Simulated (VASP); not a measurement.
# Cr (I4/mmm) in VASP: a series of runs

The runs below take Cr through single point, with PBEsol.

Program: VASP 6.6.1. These are calculated values, not measurements. Logs are shortened: lines on timing, memory, paths and dates and some standing lists are left out, and cuts for length are marked.

### Step 1. The cell of the first run

It takes space group I4/mmm (No. 139, tetragonal). The conventional cell has a = 2.884 Å, b = 2.884 Å, c = 2.956 Å, α = 90.00°, β = 90.00°, γ = 90.00°. Within 3.3 Å of Cr (site symmetry 4/mmm) lie 14 Cr at 2.52 to 2.96 Å.

### Step 2. Single point, PBEsol (strain +0.0250 x Voigt [1, 0, 0, 0, 0, 0])

The input, INCAR:

```
PREC = Accurate ; ENCUT = 520
EDIFF = 1E-6 ; ISMEAR = 0
SIGMA = 0.15 ; LREAL = False
LASPH = True ; NELM = 60
ALGO = Fast ; ISIF = 2
LWAVE = False ; LCHARG = False
GGA = PS ; NBANDS = 12
```

The input, KPOINTS:

```
Automatic mesh
0
Gamma
  24 24 24
```

The input, POSCAR:

```
Cr
1.0
   -1.4779987500      1.4419500000      1.4419500000
    1.4779987500     -1.4419500000      1.4419500000
    1.4779987500      1.4419500000     -1.4419500000
Cr
1
Direct
    0.0000000000      0.0000000000      0.0000000000
```

Potentials or basis: VASP PAW PBE potentials, release 64 (Cr_pv).

Command:

```
$ cat potpaw_PBE.64/Cr_pv/POTCAR > POTCAR
$ mpirun -np 1 vasp_std > vasp.out
```

OUTCAR:

```text
PREC = Accurate
   ENCUT = 520
   EDIFF = 1E-6
   ISMEAR = 0
   LREAL = False
   LASPH = True
   NELM = 60
   ISIF = 2
   GGA = PS

 ion  position               nearest neighbor table
   1  0.000  0.000  0.000-

  LATTYP: Found a body centered tetragonal cell.
 ALAT       =     2.8839000000
 C/A-ratio  =     1.0250000000

  Lattice vectors:

 A1 = (  -1.4779987500,   1.4419500000,  -1.4419500000)
 A2 = (  -1.4779987500,  -1.4419500000,   1.4419500000)
 A3 = (   1.4779987500,   1.4419500000,   1.4419500000)

Analysis of symmetry for initial positions (statically):
=====================================================================
 Subroutine PRICEL returns:
 Original cell was already a primitive cell.

 Routine SETGRP: Setting up the symmetry group for a
 body centered tetragonal supercell.

 Subroutine GETGRP returns: Found 16 space group operations
 (whereof 16 operations were pure point group operations)
 out of a pool of 16 trial point group operations.

The static configuration has the point symmetry D_4h.

Analysis of symmetry for dynamics (positions and initial velocities):
=====================================================================
 Subroutine PRICEL returns:
 Original cell was already a primitive cell.

 Routine SETGRP: Setting up the symmetry group for a
 body centered tetragonal supercell.

 Subroutine GETGRP returns: Found 16 space group operations
 (whereof 16 operations were pure point group operations)
 out of a pool of 16 trial point group operations.

The dynamic configuration has the point symmetry D_4h.

 Subroutine INISYM returns: Found 16 space group operations
 (whereof 16 operations are pure point group operations),
 and found     1 'primitive' translations

----------------------------------------------------------------------------------------

                                     Primitive cell

  volume of cell :      12.2923

  direct lattice vectors                    reciprocal lattice vectors
    -1.477998750  1.441950000  1.441950000     0.000000000  0.346752661  0.346752661
     1.477998750 -1.441950000  1.441950000     0.338295279  0.000000000  0.346752661
     1.477998750  1.441950000 -1.441950000     0.338295279  0.346752661  0.000000000

  length of vectors
     2.518515418  2.518515418  2.518515418     0.490382316  0.484438958  0.484438958

  position of ions in fractional coordinates (direct lattice)
     0.000000000  0.000000000  0.000000000

  ion indices of the primitive-cell ions
   primitive index   ion index
[... 82 lines left out ...]
   TEBEG  =    0.0;   TEEND  =   0.0 temperature during run
   PSTRESS=    0.0 pullay stress
   NELECT =      12.0000    total number of electrons
   NUPDOWN=      -1.0000    fix difference up-down
   EMIN   =  10.00;   EMAX   =-10.00  energy-range for DOS
   EFERMI =   0.00;   METHOD = LEGACY
   ISMEAR =     0;   SIGMA  =   0.15  broadening in eV -4-tet -1-fermi 0-gaus
   EFERMI_NEDOS =   21; number of points for ismear=-14 and -15
   IALGO  =     68    algorithm
   IMIX   =      4    mixing-type and parameters
     AMIX     =   0.40;   BMIX     =  1.00
     AMIX_MAG =   1.60;   BMIX_MAG =  1.00
  volume/ion in A,a.u.               =      12.29        82.95
  Fermi-wavevector in a.u.,A,eV,Ry     =   1.624016  3.068946 35.884406  2.637429
  Thomas-Fermi vector in A             =   2.717372
   LORBIT       =      0    0 simple, 1 ext, 2 COOP (PROOUT), +10 PAW based schemes
   GGA     = PS    functional components
   LHFCALC =     F    Hartree Fock is set to
   AEXX    =    0.0000 exact exchange contribution
   IVDW    =     0    specifies the selected vdW correction
   LEPSILON=     F    determine dielectric tensor
   LRPA    =     F    only Hartree local field effects (RPA)
 non-spin polarized calculation
 RMM-DIIS sequential band-by-band and
 Gauss-broadening in eV      SIGMA  =   0.15
  energy-cutoff  :      520.00
  volume of cell :       12.29
 maximum number of plane-waves:       348
   NGX =  9   NGY =  9   NGZ =  9

 number of electron      12.0000000 magnetization

 Free energy of the ion-electron system (eV)
  ---------------------------------------------------
  ext. energy  EPLUGINS =         0.00000000
  ---------------------------------------------------
  free energy    TOTEN  =       -10.15197352 eV

  energy without entropy =      -10.14427390  energy(sigma->0) =      -10.14812371

 E-fermi :   9.9660     XC(G=0): -13.4724

 val. band max:        9.9569135619   @ k =   0.3750   0.0417   0.0417
 cond. band min:       9.9766874709   @ k =   0.2917  -0.1667   0.1667
 fundamental gap:      0.0197739089
 Fermi energy:         9.9660212563

 k-point     1 :       0.0000    0.0000    0.0000
  band No.  band energies     occupation
      1     -32.7094      2.00000
      2     -32.6992      2.00000
      3     -32.6992      2.00000
      4       2.3106      2.00000
      5       9.0696      2.00000
      6       9.0696      2.00000
      7       9.2532      2.00000
      8      10.8915      0.00000
      9      11.0806      0.00000
     10      17.0110      0.00000
     11      31.4222      0.00000
     12      31.9500      0.00000
[... 331 lines left out ...]
 k-point    24 :       0.4167    0.0417    0.0000
  band No.  band energies     occupation
      1     -33.4247      2.00000
      2     -32.9550      2.00000
      3     -32.7181      2.00000
      4       5.8412      2.00000
      5       7.6215      2.00000
      6      10.3467      0.00033
      7      11.1118      0.00000
      8      11.4534      0.00000
      9      12.5700      0.00000
     10      17.0083      0.00000
     11      20.0172      0.00000
     12      26.4588      0.00000

 [... further k-points ...]

------------------------ aborting loop because EDIFF is reached ----------------------------------------

  FORCE on cell =-STRESS in cart. coord.  units (eV):
  Direction    XX          YY          ZZ          XY          YZ          ZX
  --------------------------------------------------------------------------------------
  -------------------------------------------------------------------------------------
  Total       -2.1211017     -1.5582784     -1.5582784      0.0000000      0.0000000      0.0000000
  in kB     -276.4633858   -203.1052606   -203.1052606      0.0000000      0.0000000      0.0000000
  external PRESSURE =    -227.5579690 kB  Pullay stress =       0.0000000 kB

 VOLUME and BASIS-vectors are now :
 -----------------------------------------------------------------------------
  energy-cutoff  :      520.00
  volume of cell :       12.29
      direct lattice vectors                 reciprocal lattice vectors
    -1.477998750  1.441950000  1.441950000     0.000000000  0.346752661  0.346752661
     1.477998750 -1.441950000  1.441950000     0.338295279  0.000000000  0.346752661
     1.477998750  1.441950000 -1.441950000     0.338295279  0.346752661  0.000000000

 POSITION                                       TOTAL-FORCE (eV/Angst)
 -----------------------------------------------------------------------------------
      0.00000      0.00000      0.00000         0.000000     -0.000000      0.000000
 -----------------------------------------------------------------------------------
    total drift:                                0.000000     -0.000000      0.000000

  FREE ENERGIE OF THE ION-ELECTRON SYSTEM (eV)
  ---------------------------------------------------
  free  energy   TOTEN  =       -10.1519735169 eV

  energy  without entropy=      -10.1442738962  energy(sigma->0) =      -10.14812371
```

stdout:

```text
POSCAR found type information on POSCAR Cr
 POSCAR found :  1 types and       1 ions
 scaLAPACK will be used
 -----------------------------------------------------------------------------
|                                                                             |
|                                                                             |
|     You enforced a specific xc type in the INCAR file but a different       |
|     I HOPE YOU KNOW WHAT YOU ARE DOING!                                     |
|                                                                             |
 -----------------------------------------------------------------------------

 LDA part: xc-table for (Slater+PW92), standard interpolation
 POSCAR, INCAR and KPOINTS ok, starting setup
 FFT: planning ... GRIDC
 FFT: planning ... GRID_SOFT
 FFT: planning ... GRID
 WAVECAR not read
 entering main loop
WARNING in EDDRMM: call to ZHEGV failed, returncode =   8  4     10
WARNING in EDDRMM: call to ZHEGV failed, returncode =   6  3     10
WARNING in EDDRMM: call to ZHEGV failed, returncode =   6  3     10
WARNING in EDDRMM: call to ZHEGV failed, returncode =   6  3     10
```

It took 62 s on 1 thread of Intel Xeon 6975P-C (Granite Rapids), shared host; peak memory 0.25 GiB.

Results:

- Free energy: -10.1520 eV
- Pressure: -22.8 GPa
- Band gap on the k mesh: zero (band 6 reaches 12.19 eV, above the bottom of band 7 at 9.24 eV)

Levels at points of the mesh, in eV from the Fermi level:
```tsv
k point	band 4	band 5	band 6	band 7	band 8	band 9
(0.00, 0.00, 0.00)	-7.66	-0.90	-0.90	-0.71	0.93	1.11
(0.50, 0.00, 0.00)	-4.17	-2.41	1.11	1.15	1.39	2.63
(0.00, 0.50, 0.00)	-4.15	-2.18	0.89	0.93	1.32	2.60
(0.50, 0.50, 0.50)	-4.01	-3.94	2.22	2.27	2.27	7.04
```

Caveat: the cell differs from its parent crystal (strain +0.0250 x Voigt [1, 0, 0, 0, 0, 0]); the PAW data sets were made with another functional, which shifts forces and pressure a little; the run has no spin polarisation. Spin polarisation is off, so any magnetic state and its effect on volume and gap are missing.

### Step 3. Single point, PBEsol (strain +0.0500 x Voigt [1, 0, 0, 0, 0, 0])

The input, INCAR:

```
PREC     = Accurate       # precision mode
ENCUT    = 520            # plane-wave cutoff, eV
EDIFF    = 1E-6           # SCF threshold, eV
ISMEAR   = 0              # smearing method
SIGMA    = 0.15           # smearing width, eV
LREAL    = F              # projectors in reciprocal space
LASPH    = T              # aspherical terms in the spheres
NELM     = 60             # most SCF steps
ALGO     = Fast           # electronic algorithm
ISIF     = 2              # what is computed and relaxed
LWAVE    = F              # write WAVECAR
LCHARG   = F              # write CHGCAR
GGA      = PS             # functional
NBANDS   = 12             # bands
```

KPOINTS is that of step 2.

The input, POSCAR:

```
Cr
1.0
   -1.5140475000      1.4419500000      1.4419500000
    1.5140475000     -1.4419500000      1.4419500000
    1.5140475000      1.4419500000     -1.4419500000
Cr
1
Direct
    0.0000000000      0.0000000000      0.0000000000
```

Potentials or basis: VASP PAW PBE potentials, release 64 (Cr_pv).

Command:

```
$ cat potpaw_PBE.64/Cr_pv/POTCAR > POTCAR
$ mpirun -np 1 vasp_std > vasp.out
```

Run time: 62 s. Hardware: 1 thread of Intel Xeon 6975P-C (Granite Rapids), shared host; peak memory 0.26 GiB.

It converged, with:

```
Free energy            : -10.0929 eV
Pressure               : -26.6 GPa
Band gap on the k mesh : zero (band 6 reaches 11.77 eV, above the bottom of band 7 at 9.03 eV)
```

Stress tensor (GPa, compression positive):
```
-35.40   0.00   0.00
  0.00 -22.20   0.00
  0.00   0.00 -22.20
```

Levels at points of the mesh, in eV from the Fermi level:
| k point | band 3 | band 4 | band 5 | band 6 | band 7 | band 8 | band 9 | band 10 |
| --- | --- | --- | --- | --- | --- | --- | --- | --- |
| (0.00, 0.00, 0.00) | -42.68 | -7.56 | -0.91 | -0.91 | -0.56 | 0.80 | 1.16 | 7.04 |
| (0.50, 0.00, 0.00) | -42.71 | -4.05 | -2.45 | 1.20 | 1.23 | 1.42 | 2.56 | 7.04 |
| (0.00, 0.50, 0.00) | -42.69 | -4.03 | -2.03 | 0.77 | 0.80 | 1.32 | 2.50 | 7.04 |
| (0.50, 0.50, 0.50) | -43.15 | -3.91 | -3.77 | 2.13 | 2.21 | 2.21 | 7.04 | 8.71 |

Caveat: the cell differs from its parent crystal (strain +0.0500 x Voigt [1, 0, 0, 0, 0, 0]); the PAW data sets were made with another functional, which shifts forces and pressure a little; the run has no spin polarisation. Spin polarisation is off, so any magnetic state and its effect on volume and gap are missing.
